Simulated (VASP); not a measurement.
# SrGa4TeSe4 (a cell with a defect) in VASP: single point with r2SCAN

Aim: the single point of SrGa4TeSe4 (a cell with a defect) with r2SCAN.

Everything below comes from runs of VASP 6.6.1. Logs are shortened: lines on timing, memory, paths and dates and some standing lists are left out, and cuts for length are marked.

**1. The cell of the first run**

The cell holds a defect, 10 atoms: a = 7.213 Å, b = 7.015 Å, c = 7.437 Å, α = 63.09°, β = 60.34°, γ = 92.00°.

**2. Single point, r2SCAN**

Contents of POSCAR:

```
SrGa4TeSe4
1.0
   -0.1240070000      7.2105830000     -0.1316920000
    7.0141960000     -0.1240070000      0.0093990000
    3.4381560000      3.6405020000     -5.4985160000
Sr Te Ga Se
1 1 4 4
Direct
    0.0188620000      0.0192770000      0.9581210000
    0.7841330000      0.2784700000      0.4542640000
    0.5975230000      0.4058620000      0.1873430000
    0.1563820000      0.4651590000      0.6764300000
    0.2207490000      0.4067790000      0.1794440000
    0.1636300000      0.8599690000      0.6806550000
    0.9389100000      0.6778350000      0.6606970000
    0.4311780000      0.6385090000      0.1551470000
    0.3911700000      0.6644820000      0.6649300000
    0.4085440000      0.2059530000      0.1681050000
```

Contents of INCAR.step1:

```
  PREC = Accurate
  ENCUT = 520
  ISMEAR = -5
  SIGMA = 0.1
  LREAL = F
  LASPH = T
  NELM = 100
  GGA = PE
  ALGO = Normal
  EDIFF = 1E-4
  LWAVE = T
  LCHARG = F
```

Contents of INCAR.step2:

```
  PREC = Accurate
  ENCUT = 520
  EDIFF = 1E-6
  ISMEAR = -1
  SIGMA = 0.1
  LREAL = F
  LASPH = T
  NELM = 100
  ALGO = Normal
  ISIF = 2
  LWAVE = F
  LCHARG = F
  METAGGA = R2SCAN
  LMIXTAU = T
  LORBIT = 11
  ISTART = 1
```

Contents of KPOINTS:

```
Automatic mesh
0
Gamma
  3 3 4
  0 0.5 0.5
```

Potentials or basis: VASP PAW PBE potentials, release 64 (Sr_sv, Te, Ga_d, Se).

On the command line:

```bash
> cat potpaw_PBE.64/Sr_sv/POTCAR potpaw_PBE.64/Te/POTCAR potpaw_PBE.64/Ga_d/POTCAR potpaw_PBE.64/Se/POTCAR > POTCAR
> cp INCAR.step1 INCAR
> mpirun -np 1 vasp_std > vasp.out
> cp INCAR.step2 INCAR
> mpirun -np 1 vasp_std > vasp.out
```

OUTCAR:

```text
PREC = Accurate
   ENCUT = 520
   EDIFF = 1E-6
   ISMEAR = -1
   LREAL = F
   LASPH = T
   NELM = 100
   ISIF = 2
   METAGGA = R2SCAN
   LORBIT = 11
   ISTART = 1

 ion  position               nearest neighbor table
   1  0.019  0.019  0.958-   6 2.58   4 2.64   2 4.40
   2  0.784  0.278  0.454-   5 2.58   3 2.77   1 4.40
   3  0.598  0.406  0.187-  10 2.02   8 2.06   5 2.75   2 2.77
   4  0.156  0.465  0.676-   9 2.10   7 2.21   1 2.64   6 2.78
   5  0.221  0.407  0.179-  10 1.99   8 2.07   2 2.58   3 2.75
   6  0.164  0.860  0.681-   7 2.13   9 2.17   1 2.58   4 2.78
   7  0.939  0.678  0.661-   6 2.13   4 2.21
   8  0.431  0.639  0.155-   3 2.06   5 2.07
   9  0.391  0.664  0.665-   4 2.10   6 2.17
  10  0.409  0.206  0.168-   5 1.99   3 2.02

  LATTYP: Found a triclinic cell.
 ALAT       =     7.3645966239
 B/A-ratio  =     0.9525706234
 C/A-ratio  =     0.9793953335
 COS(alpha) =     0.0348853610
 COS(beta)  =     0.4796207517
 COS(gamma) =     0.4912040819

  Lattice vectors:

 A1 = (   3.5621630000,  -3.5700810000,  -5.3668240000)
 A2 = (   7.0141960000,  -0.1240070000,   0.0093990000)
 A3 = (   0.1240070000,  -7.2105830000,   0.1316920000)

Analysis of symmetry for initial positions (statically):
=====================================================================
 Subroutine PRICEL returns:
 Original cell was already a primitive cell.

 Routine SETGRP: Setting up the symmetry group for a
 triclinic supercell.

 Subroutine GETGRP returns: Found  1 space group operations
 (whereof  1 operations were pure point group operations)
 out of a pool of  2 trial point group operations.

The static configuration has the point symmetry C_1 .

Analysis of symmetry for dynamics (positions and initial velocities):
=====================================================================
 Subroutine PRICEL returns:
 Original cell was already a primitive cell.

 Routine SETGRP: Setting up the symmetry group for a
 triclinic supercell.

 Subroutine GETGRP returns: Found  1 space group operations
 (whereof  1 operations were pure point group operations)
 out of a pool of  2 trial point group operations.

The dynamic configuration has the point symmetry C_1 .

 Subroutine INISYM returns: Found  1 space group operations
 (whereof  1 operations are pure point group operations),
 and found     1 'primitive' translations

----------------------------------------------------------------------------------------

                                     Primitive cell

  volume of cell :     274.8291

  direct lattice vectors                    reciprocal lattice vectors
    -0.124007000  7.210583000 -0.131692000     0.002356509  0.140450837  0.094464325
     7.014196000 -0.124007000  0.009399000     0.142517928  0.004128500  0.091848179
     3.438156000  3.640502000 -5.498516000     0.000187176 -0.003356805 -0.183972715

  length of vectors
     7.212851566  7.015298397  7.436924747     0.169279353  0.169600980  0.184003432

  position of ions in fractional coordinates (direct lattice)
     0.018862000  0.019277000  0.958121000
     0.784133000  0.278470000  0.454264000
     0.597523000  0.405862000  0.187343000
     0.156382000  0.465159000  0.676430000
     0.220749000  0.406779000  0.179444000
     0.163630000  0.859969000  0.680655000
     0.938910000  0.677835000  0.660697000
     0.431178000  0.638509000  0.155147000
     0.391170000  0.664482000  0.664930000
     0.408544000  0.205953000  0.168105000

  ion indices of the primitive-cell ions
   primitive index   ion index
                 1           1
                 2           2
                 3           3
                 4           4
                 5           5
                 6           6
                 7           7
                 8           8
                 9           9
                10          10

----------------------------------------------------------------------------------------

 KPOINTS: Automatic mesh

Automatic generation of k-mesh.
 Grid dimensions read from file:
 generate k-points for:    3    3    4

 Generating k-lattice:

  Cartesian coordinates                     Fractional coordinates (reciprocal lattice)
     0.000785503  0.046816946  0.031488108     0.333333333 -0.000000000  0.000000000
     0.047505976  0.001376167  0.030616060     0.000000000  0.333333333  0.000000000
     0.000046794 -0.000839201 -0.045993179     0.000000000  0.000000000  0.250000000

  Length of vectors
     0.056426451  0.056533660  0.046000858

  Shift w.r.t. Gamma in fractional coordinates (k-lattice)
     0.000000000  0.500000000  0.500000000

 Subroutine IBZKPT returns following result:
 ===========================================

 Found     18 irreducible k-points:

 Following reciprocal coordinates:
            Coordinates               Weight
  0.000000  0.166667  0.125000      2.000000
  0.333333  0.166667  0.125000      2.000000
 -0.333333  0.166667  0.125000      2.000000
  0.000000  0.500000  0.125000      2.000000
  0.333333  0.500000  0.125000      2.000000
 -0.333333  0.500000  0.125000      2.000000
[... 10 lines left out ...]
  0.333333 -0.166667  0.375000      2.000000
 -0.333333 -0.166667  0.375000      2.000000
   k-points           NKPTS =     18   k-points in BZ     NKDIM =     18   number of bands    NBANDS=     55
   number of dos      NEDOS =    301   number of ions     NIONS =     10
   total plane-waves  NPLWV = 163296
   dimension x,y,z NGX =    54 NGY =   54 NGZ =   56
   dimension x,y,z NGXF=   108 NGYF=  108 NGZF=  112
   ions per type =               1   1   4   4
   NGX,Y,Z   is equivalent  to a cutoff of  12.45, 12.80, 12.52 a.u.
   NGXF,Y,Z  is equivalent  to a cutoff of  24.89, 25.59, 25.04 a.u.
 SYSTEM =  unknown system
   PREC   = accura    normal or accurate (medium, high low for compatibility)
   ISTART =      1    job   : 0-new  1-cont  2-samecut
   ICHARG =      0    charge: 1-file 2-atom 10-const
   ISPIN  =      1    spin polarized calculation?
   LNONCOLLINEAR =      F non collinear calculations
   LSORBIT =      F    spin-orbit coupling
   LASPH  =      T    aspherical Exc in radial PAW
   ENCUT  =  520.0 eV  38.22 Ry    6.18 a.u.  13.41 13.04 13.83*2*pi/ulx,y,z
   NELM   =    100;   NELMIN=  2; NELMDL=  0     # of ELM steps
   EDIFF  = 0.1E-05   stopping-criterion for ELM
   LREAL  =      F    real-space projection
   EDIFFG = 0.1E-04   stopping-criterion for IOM
   NSW    =      0    number of steps for IOM
   IBRION =     -1    ionic relax: 0-MD 1-quasi-New 2-CG
   NFREE  =      0    steps in history (QN), initial steepest desc. (CG)
   ISIF   =      2    stress and relaxation
   ISYM   =      2    0-nonsym 1-usesym 2-fastsym
   POTIM  = 0.5000    time-step for ionic-motion
   TEBEG  =    0.0;   TEEND  =   0.0 temperature during run
   PSTRESS=    0.0 pullay stress
   NELECT =      92.0000    total number of electrons
   NUPDOWN=      -1.0000    fix difference up-down
   EMIN   =  10.00;   EMAX   =-10.00  energy-range for DOS
   EFERMI =   0.00;   METHOD = LEGACY
   ISMEAR =    -1;   SIGMA  =   0.10  broadening in eV -4-tet -1-fermi 0-gaus
   EFERMI_NEDOS =   21; number of points for ismear=-14 and -15
   IALGO  =     38    algorithm
   IMIX   =      4    mixing-type and parameters
     AMIX     =   0.40;   BMIX     =  1.00
     AMIX_MAG =   1.60;   BMIX_MAG =  1.00
  volume/ion in A,a.u.               =      27.48       185.46
  Fermi-wavevector in a.u.,A,eV,Ry     =   1.136710  2.148071 17.580232  1.292111
  Thomas-Fermi vector in A             =   2.273415
   LORBIT       =     11    0 simple, 1 ext, 2 COOP (PROOUT), +10 PAW based schemes
   METAGGA = R2SCAN    functional components
   LHFCALC =     F    Hartree Fock is set to
   AEXX    =    0.0000 exact exchange contribution
   IVDW    =     0    specifies the selected vdW correction
   LEPSILON=     F    determine dielectric tensor
   LRPA    =     F    only Hartree local field effects (RPA)
 non-spin polarized calculation
  energy-cutoff  :      520.00
  volume of cell :      274.83
 maximum number of plane-waves:      7422
 NGX is ok and might be reduce to    54
   NGX = 27   NGY = 27   NGZ = 27

 number of electron      92.0000007 magnetization

 Free energy of the ion-electron system (eV)
  ---------------------------------------------------
  ext. energy  EPLUGINS =         0.00000000
  ---------------------------------------------------
  free energy    TOTEN  =      -139.72913016 eV

  energy without entropy =     -139.65619005  energy(sigma->0) =     -139.69266010

 E-fermi :   4.1234     XC(G=0):  -9.2880

 val. band max:        3.9002808407   @ k =   0.0000   0.1667   0.1250
 cond. band min:       4.2717755273   @ k =   0.3333   0.1667   0.3750
 fundamental gap:      0.3714946866
 Fermi energy:         4.1234319059

 k-point     1 :       0.0000    0.1667    0.1250
  band No.  band energies     occupation
      1     -33.5648      2.00000
      2     -15.1801      2.00000
      3     -15.1194      2.00000
      4     -15.0358      2.00000
      5     -14.5876      2.00000
      6     -14.2440      2.00000
[... 47 lines left out ...]
     54       7.1674      0.00000
[... 985 lines left out ...]
     54       7.1495      0.00000
     55       7.4603      0.00000

------------------------ aborting loop because EDIFF is reached ----------------------------------------

  FORCE on cell =-STRESS in cart. coord.  units (eV):
  Direction    XX          YY          ZZ          XY          YZ          ZX
  --------------------------------------------------------------------------------------
  -------------------------------------------------------------------------------------
  Total       66.6939524     43.7052514      3.6631637      0.9577381      0.7547817     -0.4427111
  in kB      388.8071505    254.7894326     21.3552235      5.5833462      4.4001671     -2.5808823
  external PRESSURE =     221.6506022 kB  Pullay stress =       0.0000000 kB

 VOLUME and BASIS-vectors are now :
 -----------------------------------------------------------------------------
  energy-cutoff  :      520.00
  volume of cell :      274.83
      direct lattice vectors                 reciprocal lattice vectors
    -0.124007000  7.210583000 -0.131692000     0.002356509  0.140450837  0.094464325
     7.014196000 -0.124007000  0.009399000     0.142517928  0.004128500  0.091848179
     3.438156000  3.640502000 -5.498516000     0.000187176 -0.003356805 -0.183972715

 POSITION                                       TOTAL-FORCE (eV/Angst)
 -----------------------------------------------------------------------------------
      3.42704      3.62166     -5.27055         0.516151     -0.017729     -4.619762
      3.41784      7.27327     -2.59842        -0.000818     -0.747857      0.641770
      3.41681      4.94018     -1.10498         0.652501      9.196417     -0.404654
      5.56900      3.53247     -3.73558        -3.600301     -2.107123      1.297235
      3.44281      2.19455     -1.01192         2.040674     -9.236458      0.253209
      8.35190      3.55115     -3.75606         3.034413      0.821731      1.450874
      6.90962      9.09130     -3.75013        -0.833573     -5.957288      0.306356
      4.95858      3.59468     -0.90386        10.775881      0.037147      0.541126
      6.89843      5.15884     -3.70140         0.707092      7.325202      0.148748
      1.97190      3.53229     -0.97619       -13.292021      0.685959      0.385098
 -----------------------------------------------------------------------------------
    total drift:                                0.003094     -0.006887      0.018385

  FREE ENERGIE OF THE ION-ELECTRON SYSTEM (eV)
  ---------------------------------------------------
  free  energy   TOTEN  =      -139.7291301574 eV

  energy  without entropy=     -139.6561900511  energy(sigma->0) =     -139.69266010

 total charge

# of ion       s       p       d       tot
------------------------------------------
    1        2.063   5.837   0.294   8.194
    2        1.378   2.000   0.021   3.399
    3        0.915   0.970  10.126  12.011
    4        1.030   0.943  10.046  12.019
    5        0.915   1.032  10.141  12.088
    6        1.042   0.957  10.047  12.047
    7        1.466   2.543   0.057   4.067
    8        1.464   2.641   0.073   4.178
    9        1.464   2.572   0.062   4.098
   10        1.467   2.692   0.085   4.245
--------------------------------------------------
tot         13.205  22.188  40.952  76.345
```

Wall time 13 min (1 thread of Intel Xeon Platinum 8488C (Sapphire Rapids), shared host); peak memory 0.6 GiB.

Results:

* Free energy: -139.7291 eV
* Pressure: 22.2 GPa
* Largest force: 13.315 eV/Å
* Band gap on the k mesh: 0.37 eV
* Valence electrons inside the program's atomic spheres: Sr 8.19; Te 3.40; Ga 12.01, 12.02, 12.09, 12.05; Se 4.07, 4.18, 4.10, 4.25

Forces on the atoms (eV/Å):
```
Sr    0.516  -0.018  -4.620
Te   -0.001  -0.748   0.642
Ga    0.653   9.196  -0.405
Ga   -3.600  -2.107   1.297
Ga    2.041  -9.236   0.253
Ga    3.034   0.822   1.451
Se   -0.834  -5.957   0.306
Se   10.776   0.037   0.541
Se    0.707   7.325   0.149
Se  -13.292   0.686   0.385
```

Caveat: semilocal functionals underestimate gaps, and a narrow one can read as zero; the PAW data sets were made with another functional, which shifts forces and pressure a little; spin-orbit coupling is left out, which moves the levels of the heavy elements.
